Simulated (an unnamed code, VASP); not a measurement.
**Si2W: VASP beside the unnamed code**

```xyz
9
Lattice="4.5515 0.0000 0.0000 -2.2758 3.9417 0.0000 0.0000 0.0000 6.5670" Properties=species:S:1:pos:R:3 pbc="T T T"
Si    2.2758    2.6498    3.2835
Si   -1.1569    3.2958    5.4725
Si    1.1569    3.2958    1.0945
Si    0.0000    1.2919    3.2835
Si    3.4327    0.6460    5.4725
Si    1.1189    0.6460    1.0945
W    -1.1379    1.9709    1.0945
W     1.1379    1.9709    5.4725
W     2.2758    0.0000    3.2835
```

Alike in both runs: task relaxation of cell and atoms; functional LDA; k mesh 9 × 9 × 6; occupations gaussian, width 0.01 eV; no spin polarisation.

|  | VASP | unnamed code |
| --- | --- | --- |
| version | VASP 6.6.1 | unnamed code |
| potentials or method | VASP PAW LDA potentials, release 64 (Si, W_sv) | scalar-relativistic, plane waves, PAW |
| plane-wave cutoff (eV) | 600 | 420 |
| valence electrons in the cell | 66 | 66 |

The unnamed code gave:

* gap on the k mesh at the Fermi level, each at its own relaxed structure (eV): 0.12
* relaxed volume (Å³/atom): 13.09
* relaxed length of the cell vector where the two differ most in proportion (Å): 4.551

Task: What did VASP give for the same quantities?

Result: gap on the k mesh at the Fermi level, each at its own relaxed structure (eV): 0.12; relaxed volume (Å³/atom): 13.13; relaxed length of the cell vector where the two differ most in proportion (Å): 4.556.

The unnamed code warns that its potentials were made for another functional, while VASP's fit it. LDA's correlation is that of Perdew and Zunger in VASP and of Perdew and Wang (1992) in the unnamed code.

Neither program's run includes spin-orbit coupling.

How long it took:

|  | VASP | unnamed code |
| --- | --- | --- |
| wall time | not given | 22 s |
| run on | 1 core | 4 threads |
| processor | Intel Xeon Platinum 8488C (Sapphire Rapids) | Intel Xeon Platinum 8259CL (Skylake/Cascade Lake) |
| launch command | `mpirun -np 1 vasp_std > vasp.out` | `dft run input.yaml --threads 4 --pin off --max-ram 10240MiB --backend cpu --events-out ev --progress --plain --runs-dir out` |

Each run was timed once on a host shared with other jobs, which can slow it. The unnamed code's time covers its whole relaxation, of 3 steps. The unnamed code was a development build. These times show the scale of the cost.
